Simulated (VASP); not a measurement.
# Mg (P-6m2) in VASP: single point with PBEsol

Aim: the single point of Mg with PBEsol.

Everything below comes from runs of VASP 6.6.1. Logs are shortened: lines on timing, memory, paths and dates and some standing lists are left out, and cuts for length are marked.

## (1) The cell of the first run

The structure is hexagonal, space group P-6m2 (No. 187). Conventional cell: a = 3.483 Å, b = 3.483 Å, c = 16.686 Å, α = 90.00°, β = 90.00°, γ = 120.00°. Mg (site symmetry -6m2) has 12 Mg at 3.28 to 3.48 Å within 4.3 Å. Within 4.3 Å of Mg (site symmetry 3m) lie 9 Mg at 3.28 to 3.48 Å. Mg (site symmetry -6m2) has 6 Mg at 3.48 Å within 4.6 Å.

## (2) Single point, PBEsol

Contents of INCAR:

```
PREC = Accurate
ENCUT = 600
EDIFF = 1E-6
ISMEAR = -1
SIGMA = 0.1
LREAL = F
LASPH = T
NELM = 120
ALGO = Normal
ISIF = 2
LWAVE = F
LCHARG = T
GGA = PS
LELF = T
LVHAR = T
NBANDS = 12
GGA_COMPAT = F
```

Contents of KPOINTS:

```
Automatic mesh
0
Gamma
  8 8 2
```

Contents of POSCAR:

```
Mg
1.0
    3.4832870000      0.0000000000      0.0000000000
   -1.7416440000      3.0166150000      0.0000000000
    0.0000000000      0.0000000000     16.6860650000
Mg
4
Direct
    0.0000000000      0.0000000000      0.0000000000
    0.6666666667      0.3333333333      0.1550000000
    0.6666666667      0.3333333333      0.5000000000
    0.6666666667      0.3333333333      0.8450000000
```

Potentials or basis: VASP PAW PBE potentials, release 64 (Mg).

On the command line:

```console
$ cat potpaw_PBE.64/Mg/POTCAR > POTCAR
$ mpirun -np 1 vasp_std > vasp.out
```

OUTCAR:

```text
PREC = Accurate
   ENCUT = 600
   EDIFF = 1E-6
   ISMEAR = -1
   LREAL = F
   LASPH = T
   NELM = 120
   ISIF = 2
   GGA = PS

 ion  position               nearest neighbor table
   1  0.000  0.000  0.000-   2 3.28   4 3.28   2 3.28   4 3.28   2 3.28   4 3.28
   2  0.667  0.333  0.155-   1 3.28   1 3.28   1 3.28
   3  0.667  0.333  0.500-
   4  0.667  0.333  0.845-   1 3.28   1 3.28   1 3.28

  LATTYP: Found a hexagonal cell.
 ALAT       =     3.4832870000
 C/A-ratio  =     4.7903216129

  Lattice vectors:

 A1 = (   3.4832870000,   0.0000000000,   0.0000000000)
 A2 = (  -1.7416440000,   3.0166150000,   0.0000000000)
 A3 = (   0.0000000000,   0.0000000000,  16.6860650000)

Analysis of symmetry for initial positions (statically):
=====================================================================
 Subroutine PRICEL returns:
 Original cell was already a primitive cell.

 Routine SETGRP: Setting up the symmetry group for a
 hexagonal supercell.

 Subroutine GETGRP returns: Found 12 space group operations
 (whereof 12 operations were pure point group operations)
 out of a pool of 24 trial point group operations.

The static configuration has the point symmetry D_3h.

Analysis of symmetry for dynamics (positions and initial velocities):
=====================================================================
 Subroutine PRICEL returns:
 Original cell was already a primitive cell.

 Routine SETGRP: Setting up the symmetry group for a
 hexagonal supercell.

 Subroutine GETGRP returns: Found 12 space group operations
 (whereof 12 operations were pure point group operations)
 out of a pool of 24 trial point group operations.

The dynamic configuration has the point symmetry D_3h.

 Subroutine INISYM returns: Found 12 space group operations
 (whereof 12 operations are pure point group operations),
 and found     1 'primitive' translations

----------------------------------------------------------------------------------------

                                     Primitive cell

  volume of cell :     175.3328

  direct lattice vectors                    reciprocal lattice vectors
     3.483287000  0.000000000  0.000000000     0.287085158  0.165748743  0.000000000
    -1.741644000  3.016615000  0.000000000     0.000000000  0.331497390  0.000000000
     0.000000000  0.000000000 16.686065000     0.000000000  0.000000000  0.059930247

  length of vectors
     3.483287000  3.483287223 16.686065000     0.331497412  0.331497390  0.059930247

  position of ions in fractional coordinates (direct lattice)
     0.000000000  0.000000000  0.000000000
     0.666666667  0.333333333  0.155000000
     0.666666667  0.333333333  0.500000000
     0.666666667  0.333333333  0.845000000

  ion indices of the primitive-cell ions
   primitive index   ion index
                 1           1
                 2           2
                 3           3
                 4           4

----------------------------------------------------------------------------------------

 KPOINTS: Automatic mesh

Automatic generation of k-mesh.
 Grid dimensions read from file:
 generate k-points for:    8    8    2

 Generating k-lattice:

  Cartesian coordinates                     Fractional coordinates (reciprocal lattice)
     0.035885645  0.020718593  0.000000000     0.125000000  0.000000000  0.000000000
     0.000000000  0.041437174  0.000000000     0.000000000  0.125000000  0.000000000
     0.000000000  0.000000000  0.029965124     0.000000000  0.000000000  0.500000000

  Length of vectors
     0.041437176  0.041437174  0.029965124

  Shift w.r.t. Gamma in fractional coordinates (k-lattice)
     0.000000000  0.000000000  0.000000000

 Subroutine IBZKPT returns following result:
 ===========================================

 Found     20 irreducible k-points:

 Following reciprocal coordinates:
            Coordinates               Weight
  0.000000  0.000000  0.000000      1.000000
  0.125000  0.000000  0.000000      6.000000
  0.250000  0.000000  0.000000      6.000000
  0.375000  0.000000  0.000000      6.000000
  0.500000  0.000000  0.000000      3.000000
  0.125000  0.125000  0.000000      6.000000
[... 12 lines left out ...]
  0.250000  0.250000  0.500000      6.000000
  0.375000  0.250000  0.500000      6.000000
   k-points           NKPTS =     20   k-points in BZ     NKDIM =     20   number of bands    NBANDS=     12
   number of dos      NEDOS =    301   number of ions     NIONS =      4
   total plane-waves  NPLWV = 109760
   dimension x,y,z NGX =    28 NGY =   28 NGZ =  140
   dimension x,y,z NGXF=    56 NGYF=   56 NGZF=  280
   ions per type =               4
   NGX,Y,Z   is equivalent  to a cutoff of  13.36, 13.36, 13.95 a.u.
   NGXF,Y,Z  is equivalent  to a cutoff of  26.73, 26.73, 27.90 a.u.
 SYSTEM =  unknown system
   PREC   = accura    normal or accurate (medium, high low for compatibility)
   ISTART =      0    job   : 0-new  1-cont  2-samecut
   ICHARG =      2    charge: 1-file 2-atom 10-const
   ISPIN  =      1    spin polarized calculation?
   LNONCOLLINEAR =      F non collinear calculations
   LSORBIT =      F    spin-orbit coupling
   LASPH  =      T    aspherical Exc in radial PAW
   ENCUT  =  600.0 eV  44.10 Ry    6.64 a.u.   6.96  6.96 33.33*2*pi/ulx,y,z
   NELM   =    120;   NELMIN=  2; NELMDL= -5     # of ELM steps
   EDIFF  = 0.1E-05   stopping-criterion for ELM
   LREAL  =      F    real-space projection
   EDIFFG = 0.1E-04   stopping-criterion for IOM
   NSW    =      0    number of steps for IOM
   IBRION =     -1    ionic relax: 0-MD 1-quasi-New 2-CG
   NFREE  =      0    steps in history (QN), initial steepest desc. (CG)
   ISIF   =      2    stress and relaxation
   ISYM   =      2    0-nonsym 1-usesym 2-fastsym
   POTIM  = 0.5000    time-step for ionic-motion
   TEBEG  =    0.0;   TEEND  =   0.0 temperature during run
   PSTRESS=    0.0 pullay stress
   NELECT =       8.0000    total number of electrons
   NUPDOWN=      -1.0000    fix difference up-down
   EMIN   =  10.00;   EMAX   =-10.00  energy-range for DOS
   EFERMI =   0.00;   METHOD = LEGACY
   ISMEAR =    -1;   SIGMA  =   0.10  broadening in eV -4-tet -1-fermi 0-gaus
   EFERMI_NEDOS =   21; number of points for ismear=-14 and -15
   IALGO  =     38    algorithm
   IMIX   =      4    mixing-type and parameters
     AMIX     =   0.40;   BMIX     =  1.00
     AMIX_MAG =   1.60;   BMIX_MAG =  1.00
  volume/ion in A,a.u.               =      43.83       295.80
  Fermi-wavevector in a.u.,A,eV,Ry     =   0.584993  1.105476  4.656138  0.342216
  Thomas-Fermi vector in A             =   1.630907
   LORBIT       =      0    0 simple, 1 ext, 2 COOP (PROOUT), +10 PAW based schemes
   GGA     = PS    functional components
   LHFCALC =     F    Hartree Fock is set to
   AEXX    =    0.0000 exact exchange contribution
   IVDW    =     0    specifies the selected vdW correction
   LEPSILON=     F    determine dielectric tensor
   LRPA    =     F    only Hartree local field effects (RPA)
 non-spin polarized calculation
  energy-cutoff  :      600.00
  volume of cell :      175.33
 maximum number of plane-waves:      5887
 NGX is ok and might be reduce to    28

 number of electron       8.0000000 magnetization

 Free energy of the ion-electron system (eV)
  ---------------------------------------------------
  ext. energy  EPLUGINS =         0.00000000
  ---------------------------------------------------
  free energy    TOTEN  =        -5.02325893 eV

  energy without entropy =       -4.96885791  energy(sigma->0) =       -4.99605842

 E-fermi :  -0.0367     XC(G=0):  -6.3017

 val. band max:       -0.0602121796   @ k =   0.1250   0.1250   0.0000
 cond. band min:      -0.0166031418   @ k =   0.3750   0.2500   0.5000
 fundamental gap:      0.0436090378
 Fermi energy:        -0.0367499373

 k-point     1 :       0.0000    0.0000    0.0000
  band No.  band energies     occupation
      1      -5.8683      2.00000
      2      -4.6157      2.00000
      3      -4.3034      2.00000
      4      -2.5753      2.00000
      5      -0.8001      1.99903
      6       0.2956      0.06958
      7       1.7344      0.00000
      8       4.5531      0.00000
      9       4.5921      0.00000
     10       8.8495      0.00000
     11       8.8738      0.00000
     12       9.0470      0.00000

 k-point     2 :       0.1250    0.0000    0.0000
  band No.  band energies     occupation
      1      -5.6106      2.00000
      2      -4.3595      2.00000
      3      -4.0450      2.00000
      4      -2.3202      2.00000
      5      -0.5533      1.98865
      6       0.5393      0.00628
      7       1.9816      0.00000
      8       4.7698      0.00000
      9       4.8215      0.00000
     10       6.2520      0.00000
     11       7.3804      0.00000
     12       7.6509      0.00000

 k-point     3 :       0.2500    0.0000    0.0000
  band No.  band energies     occupation
      1      -4.8411      2.00000
      2      -3.5945      2.00000
      3      -3.2735      2.00000
      4      -1.5598      2.00000
      5       0.1859      0.19480
      6       1.2689      0.00000
      7       2.6165      0.00000
      8       3.2499      0.00000
      9       4.2638      0.00000
     10       4.6108      0.00000
     11       5.5951      0.00000
     12       5.6297      0.00000

 k-point     4 :       0.3750    0.0000    0.0000
  band No.  band energies     occupation
      1      -3.5704      2.00000
      2      -2.3317      2.00000
      3      -1.9995      2.00000
      4      -0.3390      1.90713
      5       0.4724      0.01222
      6       1.3821      0.00000
      7       1.6723      0.00000
      8       1.9807      0.00000
      9       2.4877      0.00000
     10       3.5855      0.00000
     11       4.0994      0.00000
     12       5.4036      0.00000

 k-point     5 :       0.5000    0.0000    0.0000
  band No.  band energies     occupation
      1      -1.9177      2.00000
      2      -1.7068      2.00000
      3      -0.7262      1.99798
      4      -0.4274      1.96055
      5      -0.2960      1.86081
      6      -0.1818      1.62004
      7       1.3576      0.00000
      8       1.5633      0.00000
      9       2.8781      0.00000
     10       3.4515      0.00000
     11       3.8878      0.00000
     12       4.5663      0.00000
[... 168 lines left out ...]
      1      -4.0766      2.00000
      2      -2.8427      2.00000
      3      -2.4942      2.00000
      4      -0.8372      1.99933
      5       1.1890      0.00001
      6       1.5317      0.00000
      7       1.9209      0.00000
      8       3.0783      0.00000
      9       3.4355      0.00000
     10       3.7108      0.00000
     11       4.2980      0.00000
     12       4.7024      0.00000

 k-point    18 :       0.3750    0.1250    0.5000
  band No.  band energies     occupation
      1      -2.5659      2.00000
      2      -1.3425      2.00000
      3      -0.9795      1.99984
      4      -0.5837      1.99161
      5       0.6585      0.00191
      6       0.6977      0.00129
      7       1.0146      0.00005
      8       2.6067      0.00000
      9       2.6432      0.00000
     10       3.0013      0.00000
     11       3.4442      0.00000
     12       4.4623      0.00000

 k-point    19 :       0.2500    0.2500    0.5000
  band No.  band energies     occupation
      1      -2.8147      2.00000
      2      -1.5890      2.00000
      3      -1.2301      1.99999
      4       0.3338      0.04798
      5       1.1766      0.00001
      6       1.2344      0.00001
      7       2.1242      0.00000
      8       2.4638      0.00000
      9       2.5487      0.00000
     10       2.6182      0.00000
     11       2.7934      0.00000
     12       2.8704      0.00000

 k-point    20 :       0.3750    0.2500    0.5000
  band No.  band energies     occupation
      1      -1.1696      1.99998
      2      -0.9739      1.99983
      3      -0.0166      0.89961
      4       0.3138      0.05831
      5       0.4381      0.01718
      6       0.6006      0.00341
      7       0.8700      0.00023
      8       2.1028      0.00000
      9       2.1530      0.00000
     10       2.3273      0.00000
     11       2.4974      0.00000
     12       3.8397      0.00000

------------------------ aborting loop because EDIFF is reached ----------------------------------------

  FORCE on cell =-STRESS in cart. coord.  units (eV):
  Direction    XX          YY          ZZ          XY          YZ          ZX
  --------------------------------------------------------------------------------------
  -------------------------------------------------------------------------------------
  Total       -4.8919481     -4.8919480     -1.5740995      0.0000008      0.0000000      0.0000000
  in kB      -44.7022459    -44.7022450    -14.3840007      0.0000074      0.0000000      0.0000000
  external PRESSURE =     -34.5961639 kB  Pullay stress =       0.0000000 kB

 VOLUME and BASIS-vectors are now :
 -----------------------------------------------------------------------------
  energy-cutoff  :      600.00
  volume of cell :      175.33
      direct lattice vectors                 reciprocal lattice vectors
     3.483287000  0.000000000  0.000000000     0.287085158  0.165748743  0.000000000
    -1.741644000  3.016615000  0.000000000     0.000000000  0.331497390  0.000000000
     0.000000000  0.000000000 16.686065000     0.000000000  0.000000000  0.059930247

 POSITION                                       TOTAL-FORCE (eV/Angst)
 -----------------------------------------------------------------------------------
      0.00000      0.00000      0.00000        -0.000000      0.000000      0.000000
      1.74164      1.00554      2.58634         0.000000      0.000000     -0.142236
      1.74164      1.00554      8.34303        -0.000000      0.000000      0.000000
      1.74164      1.00554     14.09972         0.000000      0.000000      0.142236
 -----------------------------------------------------------------------------------
    total drift:                               -0.000000     -0.000000      0.000000

  FREE ENERGIE OF THE ION-ELECTRON SYSTEM (eV)
  ---------------------------------------------------
  free  energy   TOTEN  =        -5.0232589340 eV

  energy  without entropy=       -4.9688579090  energy(sigma->0) =       -4.99605842
```

Run time: 48 s. Hardware: 1 thread of Intel Xeon (Emerald Rapids), shared host; peak memory 0.32 GiB.

What came out:

* Free energy: -5.0233 eV
* Pressure: -3.5 GPa
* Largest force: 0.142 eV/Å
* Band gap on the k mesh: zero (bands 4 and 5 overlap by 1.16 eV)

Forces on the atoms (eV/Å):
```
Mg   0.000  0.000  0.000
Mg   0.000  0.000 -0.142
Mg   0.000  0.000  0.000
Mg   0.000  0.000  0.142
```

Caveat: the cell stands under tension; the PAW data sets were made with another functional, which shifts forces and pressure a little.

The gap in the log of VASP goes by the Fermi energy; the results here count the filled bands.